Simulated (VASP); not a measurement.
# MoS2 in VASP: relaxation of cell and atoms with PBE+D4

Aim: the relaxation of cell and atoms of MoS2 with PBE+D4.

Everything below comes from runs of VASP 6.6.1. Logs are shortened: lines on timing, memory, paths and dates and some standing lists are left out, and cuts for length are marked.

## (1) The cell of the first run

The cell holds a slab with vacuum, 6 atoms: a = 3.152 Å, b = 3.152 Å, c = 43.380 Å, α = 90.00°, β = 90.00°, γ = 120.00°.

## (2) Relaxation of cell and atoms, PBE+D4

Contents of INCAR:

```
SYSTEM = MoS2
  ALGO = Normal
  DIPOL = 0.5 0.5 0.323
  EDIFF = 1E-7
  EDIFFG = -0.005
  ENCUT = 500
  GGA = PE
  GGA_COMPAT = .FALSE.
  IBRION = 2
  IDIPOL = 3
  ISIF = 3
  ISMEAR = -1
  IVDW = 13
  LASPH = .TRUE.
  LCHARG = .FALSE.
  LDIPOL = .TRUE.
  LREAL = .FALSE.
  LWAVE = .FALSE.
  NELM = 120
  NELMDL = -8
  NELMIN = 4
  NSW = 80
  PREC = Accurate
  SIGMA = 0.02
```

Contents of KPOINTS:

```
k-points
0
G
  12 12 1
  0 0 0
```

Contents of POSCAR:

```
MoS2
1.0
    3.1518205453      0.0000000000      0.0000000000
   -1.5759102726      2.7295566604      0.0000000000
    0.0000000000      0.0000000000     43.3800358432
Mo S
2 4
Direct
    0.3333333333      0.6666666667      0.2462493786
    0.0000000000      0.0000000000      0.3992088249
    0.6666666667      0.3333333333      0.2823574670
    0.6666666667      0.3333333333      0.2101039357
    0.6666666667      0.3333333333      0.4353542677
    0.6666666667      0.3333333333      0.3631007364
```

Potentials or basis: VASP PAW PBE potentials, release 64 (Mo_sv, S).

The run is started by

```sh
> cat potpaw_PBE.64/Mo_sv/POTCAR potpaw_PBE.64/S/POTCAR > POTCAR
> mpirun -np 1 vasp_std > vasp.out
```

OUTCAR:

```text
SYSTEM = MoS2
   EDIFF = 1E-7
   EDIFFG = -0.005
   ENCUT = 500
   GGA = PE
   IBRION = 2
   ISIF = 3
   ISMEAR = -1
   IVDW = 13
   LASPH = .TRUE.
   LREAL = .FALSE.
   NELM = 120
   NELMDL = -8
   NELMIN = 4
   NSW = 80
   PREC = Accurate

 ion  position               nearest neighbor table
   1  0.333  0.667  0.246-   3 2.40   3 2.40   3 2.40   4 2.40   4 2.40   4 2.40
   2  0.000  0.000  0.399-   6 2.40   6 2.40   6 2.40   5 2.40   5 2.40   5 2.40
   3  0.667  0.333  0.282-   1 2.40   1 2.40   1 2.40
   4  0.667  0.333  0.210-   1 2.40   1 2.40   1 2.40
   5  0.667  0.333  0.435-   2 2.40   2 2.40   2 2.40
   6  0.667  0.333  0.363-   2 2.40   2 2.40   2 2.40

  LATTYP: Found a hexagonal cell.
 ALAT       =     3.1518205453
 C/A-ratio  =    13.7634853316

  Lattice vectors:

 A1 = (   3.1518205453,   0.0000000000,   0.0000000000)
 A2 = (  -1.5759102726,   2.7295566604,   0.0000000000)
 A3 = (   0.0000000000,   0.0000000000,  43.3800358432)

Analysis of symmetry for initial positions (statically):
=====================================================================
 Subroutine PRICEL returns:
 Original cell was already a primitive cell.

 Routine SETGRP: Setting up the symmetry group for a
 hexagonal supercell.

 Subroutine GETGRP returns: Found 12 space group operations
 (whereof  6 operations were pure point group operations)
 out of a pool of 24 trial point group operations.

The static configuration has the point symmetry C_3v.
 The point group associated with its full space group is D_3d.

Analysis of symmetry for dynamics (positions and initial velocities):
=====================================================================
 Subroutine PRICEL returns:
 Original cell was already a primitive cell.

 Routine SETGRP: Setting up the symmetry group for a
 hexagonal supercell.

 Subroutine GETGRP returns: Found 12 space group operations
 (whereof  6 operations were pure point group operations)
 out of a pool of 24 trial point group operations.

The dynamic configuration has the point symmetry C_3v.
 The point group associated with its full space group is D_3d.

 Subroutine INISYM returns: Found 12 space group operations
 (whereof  6 operations are pure point group operations),
 and found     1 'primitive' translations

----------------------------------------------------------------------------------------

                                     Primitive cell

  volume of cell :     373.2016

  direct lattice vectors                    reciprocal lattice vectors
     3.151820545  0.000000000  0.000000000     0.317276947  0.183179931  0.000000000
    -1.575910273  2.729556660  0.000000000     0.000000000  0.366359861  0.000000000
     0.000000000  0.000000000 43.380035843     0.000000000  0.000000000  0.023052079

  length of vectors
     3.151820545  3.151820545 43.380035843     0.366359861  0.366359861  0.023052079

  position of ions in fractional coordinates (direct lattice)
     0.333333333  0.666666667  0.246249379
     0.000000000  0.000000000  0.399208825
     0.666666667  0.333333333  0.282357467
     0.666666667  0.333333333  0.210103936
     0.666666667  0.333333333  0.435354268
     0.666666667  0.333333333  0.363100736

  ion indices of the primitive-cell ions
   primitive index   ion index
                 1           1
                 2           2
                 3           3
                 4           4
                 5           5
                 6           6

----------------------------------------------------------------------------------------

 KPOINTS: k-points

Automatic generation of k-mesh.
 Grid dimensions read from file:
 generate k-points for:   12   12    1

 Generating k-lattice:

  Cartesian coordinates                     Fractional coordinates (reciprocal lattice)
     0.026439746  0.015264994  0.000000000     0.083333333  0.000000000  0.000000000
     0.000000000  0.030529988  0.000000000     0.000000000  0.083333333  0.000000000
     0.000000000  0.000000000  0.023052079     0.000000000  0.000000000  1.000000000

  Length of vectors
     0.030529988  0.030529988  0.023052079

  Shift w.r.t. Gamma in fractional coordinates (k-lattice)
     0.000000000  0.000000000  0.000000000

 Subroutine IBZKPT returns following result:
 ===========================================

 Found     19 irreducible k-points:

 Following reciprocal coordinates:
            Coordinates               Weight
  0.000000  0.000000  0.000000      1.000000
  0.083333 -0.000000  0.000000      6.000000
  0.166667  0.000000  0.000000      6.000000
  0.250000 -0.000000  0.000000      6.000000
  0.333333  0.000000  0.000000      6.000000
  0.416667 -0.000000  0.000000      6.000000
[... 11 lines left out ...]
  0.333333  0.250000  0.000000     12.000000
  0.333333  0.333333  0.000000      2.000000
   k-points           NKPTS =     19   k-points in BZ     NKDIM =     19   number of bands    NBANDS=     31
   number of dos      NEDOS =    301   number of ions     NIONS =      6
   total plane-waves  NPLWV = 184320
   dimension x,y,z NGX =    24 NGY =   24 NGZ =  320
   dimension x,y,z NGXF=    48 NGYF=   48 NGZF=  640
   ions per type =               2   4
   NGX,Y,Z   is equivalent  to a cutoff of  12.66, 12.66, 12.26 a.u.
   NGXF,Y,Z  is equivalent  to a cutoff of  25.32, 25.32, 24.53 a.u.
 SYSTEM =  MoS2
   PREC   = accura    normal or accurate (medium, high low for compatibility)
   ISTART =      0    job   : 0-new  1-cont  2-samecut
   ICHARG =      2    charge: 1-file 2-atom 10-const
   ISPIN  =      1    spin polarized calculation?
   LNONCOLLINEAR =      F non collinear calculations
   LSORBIT =      F    spin-orbit coupling
   LASPH  =      T    aspherical Exc in radial PAW
   ENCUT  =  500.0 eV  36.75 Ry    6.06 a.u.   5.75  5.75 79.09*2*pi/ulx,y,z
   NELM   =    120;   NELMIN=  4; NELMDL= -8     # of ELM steps
   EDIFF  = 0.1E-06   stopping-criterion for ELM
   LREAL  =      F    real-space projection
   EDIFFG = -.5E-02   stopping-criterion for IOM
   NSW    =     80    number of steps for IOM
   IBRION =      2    ionic relax: 0-MD 1-quasi-New 2-CG
   NFREE  =      1    steps in history (QN), initial steepest desc. (CG)
   ISIF   =      3    stress and relaxation
   ISYM   =      2    0-nonsym 1-usesym 2-fastsym
   POTIM  = 0.5000    time-step for ionic-motion
   TEBEG  =    0.0;   TEEND  =   0.0 temperature during run
   PSTRESS=    0.0 pullay stress
   NELECT =      52.0000    total number of electrons
   NUPDOWN=      -1.0000    fix difference up-down
   EMIN   =  10.00;   EMAX   =-10.00  energy-range for DOS
   EFERMI =   0.00;   METHOD = LEGACY
   ISMEAR =    -1;   SIGMA  =   0.02  broadening in eV -4-tet -1-fermi 0-gaus
   EFERMI_NEDOS =   21; number of points for ismear=-14 and -15
   IALGO  =     38    algorithm
   IMIX   =      4    mixing-type and parameters
     AMIX     =   0.40;   BMIX     =  1.00
     AMIX_MAG =   1.60;   BMIX_MAG =  1.00
  volume/ion in A,a.u.               =      62.20       419.75
  Fermi-wavevector in a.u.,A,eV,Ry     =   0.848714  1.603837  9.800490  0.720316
  Thomas-Fermi vector in A             =   1.964421
   LORBIT       =      0    0 simple, 1 ext, 2 COOP (PROOUT), +10 PAW based schemes
   GGA     = PE    functional components
   LHFCALC =     F    Hartree Fock is set to
   AEXX    =    0.0000 exact exchange contribution
   IVDW    =    13    specifies the selected vdW correction
   LEPSILON=     F    determine dielectric tensor
   LRPA    =     F    only Hartree local field effects (RPA)
 conjugate gradient relaxation of ions
 non-spin polarized calculation
  energy-cutoff  :      500.00
  volume of cell :      373.20
 maximum number of plane-waves:      9524
 NGX is ok and might be reduce to    24
   NGX = 11   NGY = 11   NGZ =159

--------------------------------------- Ionic step        1  -------------------------------------------

 number of electron      52.0000006 magnetization

 Free energy of the ion-electron system (eV)
  ---------------------------------------------------
  ext. energy  EPLUGINS =         0.00000000
  ---------------------------------------------------
  free energy    TOTEN  =       -43.64308540 eV

  energy without entropy =      -43.64308540  energy(sigma->0) =      -43.64308540

------------------------ aborting loop because EDIFF is reached ----------------------------------------

  DFT-D4 for vdW energy calculation

  Edisp (eV):   -2.21150

  FORCE on cell =-STRESS in cart. coord.  units (eV):
  Direction    XX          YY          ZZ          XY          YZ          ZX
  --------------------------------------------------------------------------------------
  -------------------------------------------------------------------------------------
  Total      -0.00453    -0.00453    -0.21389    -0.00000     0.00000     0.00000
  in kB      -0.01944    -0.01944    -0.91825    -0.00000     0.00000     0.00000
  external pressure =       -0.32 kB  Pullay stress =        0.00 kB
[... 109 lines left out ...]
  FREE ENERGIE OF THE ION-ELECTRON SYSTEM (eV)
  ---------------------------------------------------
  free  energy   TOTEN  =       -45.8547271894 eV

  energy  without entropy=      -45.8547271894  energy(sigma->0) =      -45.85472719

 dipolmoment          -0.000000      0.000000      0.000000 electrons x Angstroem

 dipolmoment           0.000000     -0.000000     -0.000001 electrons x Angstroem

[... ionic steps 4 to 10 ...]

--------------------------------------- Ionic step       11  -------------------------------------------

 number of electron      52.0000009 magnetization

------------------------ aborting loop because EDIFF is reached ----------------------------------------

  DFT-D4 for vdW energy calculation

  Edisp (eV):   -2.20618
[... 77 lines left out ...]
  energy  without entropy=      -45.8546932808  energy(sigma->0) =      -45.85469328

--------------------------------------- Ionic step       13  -------------------------------------------

 number of electron      52.0000009 magnetization

 dipolmoment          -0.000000     -0.000000     -0.000001 electrons x Angstroem

 Free energy of the ion-electron system (eV)
  ---------------------------------------------------
  ext. energy  EPLUGINS =         0.00000000
  ---------------------------------------------------
  free energy    TOTEN  =       -43.64931581 eV

  energy without entropy =      -43.64931581  energy(sigma->0) =      -43.64931581

 E-fermi :  -1.4885     XC(G=0):  -3.3584

 val. band max:       -2.0306851549   @ k =   0.0000   0.0000   0.0000
 cond. band min:      -0.4830255267   @ k =   0.3333   0.3333   0.0000
 fundamental gap:      1.5476596282
 Fermi energy:        -1.4885011890

 k-point     1 :       0.0000    0.0000    0.0000
  band No.  band energies     occupation
      1     -63.0896      2.00000
      2     -63.0896      2.00000
      3     -37.2524      2.00000
      4     -37.2524      2.00000
      5     -37.0119      2.00000
      6     -37.0119      2.00000
[... 635 lines left out ...]
     30       0.7744      0.00000
     31       1.2469      0.00000

------------------------ aborting loop because EDIFF is reached ----------------------------------------

 vacuum level on the upper side and lower side of the slab       (xc-potential included)        -0.080        -0.079

  DFT-D4 for vdW energy calculation

  Edisp (eV):   -2.20537

  FORCE on cell =-STRESS in cart. coord.  units (eV):
  Direction    XX          YY          ZZ          XY          YZ          ZX
  --------------------------------------------------------------------------------------
  -------------------------------------------------------------------------------------
  Total       0.00629     0.00629    -0.00136     0.00000    -0.00000    -0.00000
  in kB       0.02688     0.02688    -0.00583     0.00000    -0.00000    -0.00000
  external pressure =        0.02 kB  Pullay stress =        0.00 kB
[... 21 lines left out ...]
  FREE ENERGIE OF THE ION-ELECTRON SYSTEM (eV)
  ---------------------------------------------------
  free  energy   TOTEN  =       -45.8546872787 eV

  energy  without entropy=      -45.8546872787  energy(sigma->0) =      -45.85468728

 reached required accuracy - stopping structural energy minimisation

 vacuum level on the upper side and lower side of the slab         3.562         3.562
```

Run time: 64 min. Hardware: 1 thread of Intel Xeon Platinum 8175M at 2.50GHz (Skylake/Cascade Lake), shared host; peak memory 0.58 GiB.

What came out:

- Free energy: -45.8547 eV
- Relaxed cell: a = 3.153 Å, b = 3.153 Å, c = 43.530 Å, α = 90.00°, β = 90.00°, γ = 120.00°
- Space group after relaxing (to 0.1 Å): P-3m1 (No. 164)
- Energy gained by relaxing: 0.0 meV/atom
- Ionic steps: 13
- Largest force after relaxing: 0.004 eV/Å
- Band gap on the k mesh: 1.55 eV (least direct gap 1.78 eV)
- Dispersion energy per atom: -0.368 eV

Forces on the atoms (eV/Å):
```
Mo   0.000  0.000 -0.004
Mo   0.000  0.000  0.004
S    0.000  0.000  0.002
S    0.000  0.000 -0.004
S    0.000  0.000  0.004
S    0.000  0.000 -0.002
```

Step by step:
```tsv
step	energy change (eV)	largest force (eV/Å)	pressure (GPa)	volume (Å³)
1	0.0000	0.0509	-0.03	373.20
2	0.0002	0.0601	0.11	372.53
3	-0.0001	0.0193	0.02	372.96
4	-0.0001	0.0143	0.03	372.92
5	-0.0002	0.0143	0.00	373.37
6	-0.0002	0.0144	0.00	373.37
7	-0.0002	0.0113	0.00	373.47
8	-0.0002	0.0218	0.00	373.79
9	-0.0001	0.0476	0.00	374.42
10	-0.0001	0.0436	0.00	374.46
11	-0.0001	0.0313	0.00	374.57
12	-0.0001	0.0068	0.00	374.80
13	-0.0001	0.0044	0.00	374.82
```

Final structure:
```
Mo S
1.0
     3.15322    0.00000    0.00000
    -1.57661    2.73077    0.00000
     0.00000    0.00000   43.52988
Mo S
2 4
Direct
  0.33333 0.66667 0.24609
  0.00000 0.00000 0.39937
  0.66667 0.33333 0.28202
  0.66667 0.33333 0.21014
  0.66667 0.33333 0.43532
  0.66667 0.33333 0.36344
```
